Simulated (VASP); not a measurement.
Write the native input for VASP 6.6.1 that does the following.

```yaml
Task: single point
Functional: PBE
Potentials_or_basis: VASP PAW PBE potentials, release 64 (Ni)
Cutoff: 600 eV
k_mesh: 11 × 11 × 11
Occupations: gaussian, width 0.1 eV
Spin: collinear spin, ferromagnetic start
Starting_moments: "[0.2] μB"
Dipole_correction: no
Further_INCAR_settings: ALGO = Normal; EDIFF = 1e-06; NBANDS = 15
```

The structure of Ni lies in POSCAR:

```
Ni
1.0
    0.0000000000      1.7728000000      1.7728000000
    1.7728000000      0.0000000000      1.7728000000
    1.7728000000      1.7728000000      0.0000000000
Ni
1
Direct
    0.0000000000      0.0000000000      0.0000000000
```

These files were run (other wordings do the same):

INCAR

```
SYSTEM = Ni
PREC     = Accurate       ! precision mode
ENCUT    = 600            ! plane-wave cutoff, eV
EDIFF    = 1E-6           ! SCF threshold, eV
ISMEAR   = 0              ! smearing method
SIGMA    = 0.1            ! smearing width, eV
LREAL    = .False.        ! projectors in reciprocal space
LASPH    = .True.         ! aspherical terms in the spheres
NELM     = 200            ! most SCF steps
ALGO     = Normal         ! electronic algorithm
ISIF     = 2              ! what is computed and relaxed
LWAVE    = .False.        ! write WAVECAR
LCHARG   = .False.        ! write CHGCAR
ISPIN    = 2              ! spin polarisation
MAGMOM   = 0.2            ! initial moments
LORBIT   = 11             ! projections on sites
LMAXMIX  = 4              ! l up to which the mixer works
GGA      = PE             ! functional
NBANDS   = 15             ! bands
GGA_COMPAT= .False.
```

KPOINTS

```
Automatic mesh
0
Gamma
  11 11 11
  0 0 0
```

Potentials or basis: VASP PAW PBE potentials, release 64 (Ni).

Command:

```sh
$ cat potpaw_PBE.64/Ni/POTCAR > POTCAR
$ mpirun -np 1 vasp_std > vasp.out
```

It gave:

- Pressure: -4.8 GPa
- Net moment: 0.58 μB per cell
- Site moments: Ni +0.59 μB
- Valence electrons inside the program's atomic spheres: Ni 9.27

Caveat: the cell stands under tension.

Wall time 19 s on 1 thread of Intel Xeon 8481C, with other jobs on the host, peak memory 0.14 GiB.
